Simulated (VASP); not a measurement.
A run of VASP 6.6.1 is set up as follows.

File INCAR:

```
PREC = Accurate
ENCUT = 600
EDIFF = 1E-8
ISMEAR = -1
SIGMA = 0.05
LREAL = False
LASPH = True
NELM = 60
ALGO = Fast
ISIF = 3
LWAVE = False
LCHARG = False
GGA = CA
NBANDS = 14
IBRION = 6
NFREE = 2
POTIM = 0.015
NSW = 1
```

File KPOINTS:

```
regular mesh
0
Gamma
  9 9 9
```

File POSCAR:

```
Rh
1.0
    0.0000000000      1.8978500000      1.8978500000
    1.8978500000      0.0000000000      1.8978500000
    1.8978500000      1.8978500000      0.0000000000
Rh
1
Direct
    0.0000000000      0.0000000000      0.0000000000
```

Potentials or basis: VASP PAW LDA potentials, release 64 (Rh_pv).

Launch:

```console
$ cat potpaw_LDA.64/Rh_pv/POTCAR > POTCAR
$ mpirun -np 1 vasp_std > vasp.out
```

Task: Estimate the elastic constants C11, C12, C44.

Result: 459, 177, 211 GPa.

Task: Estimate the Voigt bulk modulus.

Result: 271 GPa.

Clamped-ion elastic tensor (GPa):
```
459 177 177   0   0   0
177 459 177   0   0   0
177 177 459   0   0   0
  0   0   0 211   0   0
  0   0   0   0 211   0
  0   0   0   0   0 211
```

On the elastic constants: the cell is under a tension of 8.9 GPa (a pressure of −8.9 GPa), the mean of the first three numbers on OUTCAR's first "in kB" line. With IBRION = 6, VASP's tables follow a convention in which the nine constants of the upper-left block (C11, C12, …, C33) lack the cell's pressure, while stability, moduli and sound speeds follow from the slopes of stress against strain, which include it. So 8.9 GPa was taken from those nine, and the others, such as C44, are unchanged. That makes C11 459 GPa in place of 468, and the Voigt bulk modulus 271 GPa in place of 280.

Caveat: the cell is under stress, which shifts elastic constants.

The LDA elastic-constant run behind this needed 2.6 min of wall time on one MPI rank of Intel Xeon Platinum 8488C (Sapphire Rapids). The host was shared, so the time is rough.
